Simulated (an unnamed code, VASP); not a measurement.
Two plane-wave programs on RbPd

```
Rb Pd
1.0
     4.93900    0.00000    0.00000
     0.00000    4.31842    0.00000
    -0.62956    0.00000    6.75256
Rb Pd
2 2
Cartesian
  -0.2734 1.0796 5.1409
  4.5829 3.2388 1.6117
  2.1444 1.0796 2.7227
  2.1650 3.2388 4.0298
```

Change from the starting cell: the structure that the rattled cell fell into.

Alike in both runs: task single point; functional PBE; k mesh 4 × 4 × 4; occupations gaussian, width 0.1 eV; no spin polarisation.

```csv
,VASP,unnamed code
version,VASP 6.6.1,unnamed code
potentials or method,"VASP PAW PBE potentials, release 64 (Rb_sv, Pd), cutoff 500 eV","scalar-relativistic, plane waves, PAW"
valence electrons in the cell,38,54
```

VASP gave:

* gap on the k mesh at the Fermi level (eV): none
* pressure (GPa): 1.3
* traceless stress, the component that is largest in VASP (GPa): 1.84
* rms of the force components (eV/Å): 0.028

Question: Estimate the unnamed code's values.

Answer: gap on the k mesh at the Fermi level (eV): none; pressure (GPa): 1.3; traceless stress, the component that is largest in VASP (GPa): 1.89; rms of the force components (eV/Å): 0.032.

Atom by atom the forces differ by 0.012 eV/Å (rms over components). A gap of «none» marks a metal or a gap that the smearing closes. The functional is the same, so the differences come from potentials, cutoffs and numerics. VASP's potentials hold 38 valence electrons a cell and the unnamed code's 54, so a difference there can come from the potentials and not from the codes.

The k mesh is coarse, so the values compare programs but aren't converged.

How long it took:

- unnamed code: 7.9 s of wall time on 1 thread of an Arm Neoverse V1, started by `dft run input.yaml --threads 1 --pin off --max-ram 2048MiB --backend cpu --events-out ev --progress --plain --runs-dir out`.

Each run was timed once on a shared host, so it is rough. A time includes anything else that the run computed. The unnamed code was a development build. These times show the scale of the cost.
